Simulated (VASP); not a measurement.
# PbO (P4/nmm) in VASP: elastic constants with PBEsol

Aim: the elastic constants of PbO with PBEsol.

All numbers are computed with VASP 6.6.1; they aren't measurements. Logs are shortened: lines on timing, memory, paths and dates and some standing lists are left out, and cuts for length are marked.

## Step 1: The cell of the first run

Symmetry: P4/nmm, No. 129, tetragonal system. The conventional cell has a = 3.990 Å, b = 3.990 Å, c = 5.010 Å, α = 90.00°, β = 90.00°, γ = 90.00°. Within 3.1 Å of Pb (site symmetry 4mm) lie 4 O at 2.33 Å. O (site symmetry -4m2) has 4 Pb at 2.33 Å and 4 O at 2.82 Å within 3.1 Å.

## Step 2: Elastic constants, PBEsol

Input file INCAR:

```
PREC     = Accurate       # precision mode
ENCUT    = 600            # plane-wave cutoff, eV
EDIFF    = 1E-8           # SCF threshold, eV
ISMEAR   = 0              # smearing method
SIGMA    = 0.01           # smearing width, eV
LREAL    = False          # projectors in reciprocal space
LASPH    = True           # aspherical terms in the spheres
NELM     = 120            # most SCF steps
ALGO     = Normal         # electronic algorithm
ISIF     = 3              # what is computed and relaxed
LWAVE    = False          # write WAVECAR
LCHARG   = False          # write CHGCAR
GGA      = PS             # functional
NBANDS   = 28             # bands
IBRION   = 6              # ionic algorithm
NFREE    = 2            
POTIM    = 0.015          # step
NSW      = 1              # ionic steps
GGA_COMPAT= False
```

Input file KPOINTS:

```
Automatic mesh
0
Gamma
  5 5 5
```

Input file POSCAR:

```
PbO
1.0
    3.9900000000      0.0000000000      0.0000000000
    0.0000000000      3.9900000000      0.0000000000
    0.0000000000      0.0000000000      5.0100000000
Pb O
2 2
Direct
    0.5000000000      0.0000000000      0.7600000000
    0.0000000000      0.5000000000      0.2400000000
    0.5000000000      0.5000000000      0.0000000000
    0.0000000000      0.0000000000      0.0000000000
```

Potentials or basis: VASP PAW PBE potentials, release 64 (Pb_d, O).

Launch:

```bash
$ cat potpaw_PBE.64/Pb_d/POTCAR potpaw_PBE.64/O/POTCAR > POTCAR
$ mpirun -np 1 vasp_std > vasp.out
```

OUTCAR:

```text
PREC = Accurate
   ENCUT = 600
   EDIFF = 1E-8
   ISMEAR = 0
   LREAL = False
   LASPH = True
   NELM = 120
   ISIF = 3
   GGA = PS
   IBRION = 6
   NFREE = 2
   POTIM = 0.015
   NSW = 1

 ion  position               nearest neighbor table
   1  0.500  0.000  0.760-   3 2.33   4 2.33   3 2.33   4 2.33   2 3.71   2 3.71   2 3.71   2 3.71
                             2 3.84   2 3.84   2 3.84   2 3.84
   2  0.000  0.500  0.240-   3 2.33   4 2.33   4 2.33   3 2.33   1 3.71   1 3.71   1 3.71   1 3.71
                             1 3.84   1 3.84   1 3.84   1 3.84
   3  0.500  0.500  0.000-   1 2.33   2 2.33   1 2.33   2 2.33
   4  0.000  0.000  0.000-   1 2.33   2 2.33   2 2.33   1 2.33

  LATTYP: Found a simple tetragonal cell.
 ALAT       =     3.9900000000
 C/A-ratio  =     1.2556390977

  Lattice vectors:

 A1 = (   3.9900000000,   0.0000000000,   0.0000000000)
 A2 = (   0.0000000000,   3.9900000000,   0.0000000000)
 A3 = (   0.0000000000,   0.0000000000,   5.0100000000)

Analysis of symmetry for initial positions (statically):
=====================================================================
 Subroutine PRICEL returns:
 Original cell was already a primitive cell.

 Routine SETGRP: Setting up the symmetry group for a
 simple tetragonal supercell.

 Subroutine GETGRP returns: Found 16 space group operations
 (whereof  8 operations were pure point group operations)
 out of a pool of 16 trial point group operations.

The static configuration has the point symmetry D_2d.
 The point group associated with its full space group is D_4h.

Analysis of symmetry for dynamics (positions and initial velocities):
=====================================================================
 Subroutine PRICEL returns:
 Original cell was already a primitive cell.

 Routine SETGRP: Setting up the symmetry group for a
 simple tetragonal supercell.

 Subroutine GETGRP returns: Found 16 space group operations
 (whereof  8 operations were pure point group operations)
 out of a pool of 16 trial point group operations.

The dynamic configuration has the point symmetry D_2d.
 The point group associated with its full space group is D_4h.

 Subroutine INISYM returns: Found 16 space group operations
 (whereof  8 operations are pure point group operations),
 and found     1 'primitive' translations

----------------------------------------------------------------------------------------

                                     Primitive cell

  volume of cell :      79.7597

  direct lattice vectors                    reciprocal lattice vectors
     3.990000000  0.000000000  0.000000000     0.250626566  0.000000000  0.000000000
     0.000000000  3.990000000  0.000000000     0.000000000  0.250626566  0.000000000
     0.000000000  0.000000000  5.010000000     0.000000000  0.000000000  0.199600798

  length of vectors
     3.990000000  3.990000000  5.010000000     0.250626566  0.250626566  0.199600798

  position of ions in fractional coordinates (direct lattice)
     0.500000000  0.000000000  0.760000000
     0.000000000  0.500000000  0.240000000
     0.500000000  0.500000000  0.000000000
     0.000000000  0.000000000  0.000000000

  ion indices of the primitive-cell ions
   primitive index   ion index
                 1           1
                 2           2
                 3           3
[... 123 lines left out ...]
  -------------------------------------------------------------------------------------
  Total       -0.3595545     -0.3595545     -0.5495650      0.0000000      0.0000000      0.0000000
  in kB       -7.2225701     -7.2225701    -11.0394166      0.0000000      0.0000000      0.0000000
  external PRESSURE =      -8.4948522 kB  Pullay stress =       0.0000000 kB
[... 95 lines left out ...]
  FREE ENERGIE OF THE ION-ELECTRON SYSTEM (eV)
  ---------------------------------------------------
  free  energy   TOTEN  =       -22.8705049602 eV

  energy  without entropy=      -22.8705049602  energy(sigma->0) =      -22.87050496

 E-fermi :   4.8187     XC(G=0):  -9.9927

 val. band max:        4.7562690627   @ k =   0.0000   0.0000   0.0000
 cond. band min:       6.3057022548   @ k =   0.4000   0.4000   0.0000
 fundamental gap:      1.5494331921
 Fermi energy:         4.8187122226

 k-point     1 :       0.0000    0.0000    0.0000
  band No.  band energies     occupation
      1     -13.3473      2.00000
      2     -12.8289      2.00000
      3     -11.1681      2.00000
      4     -11.1681      2.00000
      5     -11.1090      2.00000
      6     -11.1042      2.00000
[... 547 lines left out ...]
     27      14.8922      0.00000
     28      15.1818      0.00000

[... ionic steps 4 to 18 ...]

--------------------------------------- Ionic step       19  -------------------------------------------

 number of electron      40.0000002 magnetization

------------------------ aborting loop because EDIFF is reached ----------------------------------------
[... 71 lines left out ...]
--------------------------------------- Ionic step       21  -------------------------------------------

 number of electron      40.0000001 magnetization

 Free energy of the ion-electron system (eV)
  ---------------------------------------------------
  ext. energy  EPLUGINS =         0.00000000
  ---------------------------------------------------
  free energy    TOTEN  =       -22.87183150 eV

  energy without entropy =      -22.87183150  energy(sigma->0) =      -22.87183150

 E-fermi :   4.9517     XC(G=0): -10.0712

 val. band max:        4.8916636314   @ k =   0.0000   0.0000   0.0000
 cond. band min:       6.4676468002   @ k =   0.4000   0.4000   0.0000
 fundamental gap:      1.5759831688
 Fermi energy:         4.9516789151

 k-point     1 :       0.0000    0.0000    0.0000
  band No.  band energies     occupation
      1     -13.2987      2.00000
      2     -12.7676      2.00000
      3     -11.0286      2.00000
      4     -11.0284      2.00000
      5     -10.9676      2.00000
      6     -10.9506      2.00000
[... 733 lines left out ...]
     27      13.8078      0.00000
     28      14.3104      0.00000

 [... further k-points ...]

------------------------ aborting loop because EDIFF is reached ----------------------------------------

  FORCE on cell =-STRESS in cart. coord.  units (eV):
  Direction    XX          YY          ZZ          XY          YZ          ZX
  --------------------------------------------------------------------------------------
  -------------------------------------------------------------------------------------
  Total       -0.4608975     -0.2530964     -0.5493158      0.0000000      0.0000000      0.0000000
  in kB       -9.2583044     -5.0840869    -11.0344113      0.0000000      0.0000000      0.0000000
  external PRESSURE =      -8.4589342 kB  Pullay stress =       0.0000000 kB
[... 19 lines left out ...]
  FREE ENERGIE OF THE ION-ELECTRON SYSTEM (eV)
  ---------------------------------------------------
  free  energy   TOTEN  =       -22.8718314960 eV

  energy  without entropy=      -22.8718314960  energy(sigma->0) =      -22.87183150

 INTERNAL STRAIN TENSORS FROM STRAINED CELLS
 ============================================

 INTERNAL STRAIN TENSOR FOR ION    1 for displacements in x,y,z  (eV/Angst):
          X           Y           Z          XY          YZ          ZX
  --------------------------------------------------------------------------------
  x     0.00000     0.00000    -0.00000     0.00000     0.00000     5.66450
  y     0.00000     0.00000    -0.00000     0.00000     5.37174     0.00000
  z    10.58480    10.58189    17.20139     0.00370    -0.00005     0.00051

 INTERNAL STRAIN TENSORS FROM DISPLACED ATOMS
 ============================================

 INTERNAL STRAIN TENSOR FOR ION    1 for displacements in x,y,z  (eV/Angst):
          X           Y           Z          XY          YZ          ZX
  --------------------------------------------------------------------------------
  x     0.00000     0.00000     0.00000     0.00000     0.00000     5.65722
  y     0.00000     0.00000     0.00000     0.00000     5.65723     0.00000
  z    10.56510    10.56510    17.49046     0.00000     0.00000     0.00000

 INTERNAL STRAIN TENSOR FOR ION    4 for displacements in x,y,z  (eV/Angst):
          X           Y           Z          XY          YZ          ZX
  --------------------------------------------------------------------------------
  x     0.00000     0.00000     0.00000     0.00000     0.00000    -3.46488
  y     0.00000     0.00000     0.00000     0.00000     3.46490     0.00000
  z    -6.91942     6.91942     0.00000     0.00000     0.00000     0.00000

 Eigenvectors and eigenvalues of the dynamical matrix
 ----------------------------------------------------

   1 f  =   12.082170 THz    75.914515 2PiTHz  403.017823 cm-1    49.967819 meV
             X         Y         Z           dx          dy          dz
      1.995000  0.000000  3.807600    -0.006746    0.047134    0.000000
      0.000000  1.995000  1.202400     0.006746   -0.047134    0.000000
      1.995000  1.995000  0.000000    -0.099961   -0.698384   -0.000000
      0.000000  0.000000  0.000000     0.099961    0.698384   -0.000000
[... 71 lines left out ...]
  12 f/i=    0.001128 THz     0.007088 2PiTHz    0.037629 cm-1     0.004665 meV
             X         Y         Z           dx          dy          dz
      1.995000  0.000000  3.807600    -0.679671    0.046536   -0.000000
      0.000000  1.995000  1.202400    -0.679671    0.046536   -0.000000
      1.995000  1.995000  0.000000    -0.188982    0.012939   -0.000000
      0.000000  0.000000  0.000000    -0.188982    0.012939   -0.000000

--------------------------------------------------------------------------------------------------------

 ELASTIC MODULI CONTR FROM IONIC RELAXATION (kBar)
 Direction    XX          YY          ZZ          XY          YZ          ZX
 --------------------------------------------------------------------------------
 XX        -572.2559     13.8345   -462.2318      0.0000      0.0000     -0.0000
 YY          13.8345   -572.2559   -462.2318      0.0000      0.0000     -0.0000
 ZZ        -462.2318   -462.2318   -765.2221      0.0000      0.0000     -0.0000
 XY           0.0000      0.0000      0.0000      0.0000      0.0000      0.0000
 YZ           0.0000      0.0000      0.0000      0.0000   -236.3597      0.0000
 ZX          -0.0000     -0.0000     -0.0000      0.0000      0.0000   -236.3583
 --------------------------------------------------------------------------------

 TOTAL ELASTIC MODULI (kBar)
 Direction    XX          YY          ZZ          XY          YZ          ZX
 --------------------------------------------------------------------------------
 XX         726.4251    672.1618    147.3179      0.0000      0.0000     -0.0000
 YY         672.1618    726.4251    147.3179      0.0000      0.0000     -0.0000
 ZZ         147.3179    147.3179    196.9505      0.0000      0.0000     -0.0000
 XY           0.0000      0.0000      0.0000    589.6991      0.0000      0.0000
 YZ           0.0000      0.0000      0.0000      0.0000    167.0438      0.0000
 ZX          -0.0000     -0.0000     -0.0000      0.0000      0.0000    167.0446
 --------------------------------------------------------------------------------
```

Wall time 26 min (1 thread of Oxide Virtual Turin-like, shared host); peak memory 0.31 GiB.

What came out:

```
Voigt bulk modulus                                      : 39 GPa
Highest phonon frequency at Γ, LO-TO splitting left out : 403 cm⁻¹
```

Phonon frequencies in cm⁻¹ (negative: imaginary):
| q point | frequencies |
| --- | --- |
| (0.000, 0.000, 0.000) | 0 0 0 82 82 145 247 247 334 381 403 403 |

Elastic tensor in Voigt notation (GPa, in the Cartesian axes of the cell as first typed):
```
72 66 14  0  0  0
66 72 14  0  0  0
14 14 19  0  0  0
 0  0  0 17  0  0
 0  0  0  0 17  0
 0  0  0  0  0 59
```

Clamped-ion elastic tensor (GPa):
```
129  65  60   0   0   0
 65 129  60   0   0   0
 60  60  95   0   0   0
  0   0   0  40   0   0
  0   0   0   0  40   0
  0   0   0   0   0  59
```

Note on the elastic constants: the cell is under a tension of 0.85 GPa (a pressure of −0.85 GPa), the mean of the first three numbers on the first "in kB" line of OUTCAR. With IBRION = 6, VASP's tables follow a convention in which the nine constants of the upper-left block (C11, C12, …, C33) lack the cell's pressure, while stability, moduli and sound speeds follow from the slopes of stress against strain, which include it. So 0.85 GPa was taken from those nine, and the others, such as C44, are unchanged. That makes C11 72 GPa in place of 73, and the Voigt bulk modulus 39 GPa in place of 40. The table in the OUTCAR excerpt is as VASP printed it.

Caveat: the PAW data sets were made with another functional, which shifts forces and pressure a little; spin-orbit coupling is left out, which moves the levels of the heavy elements.
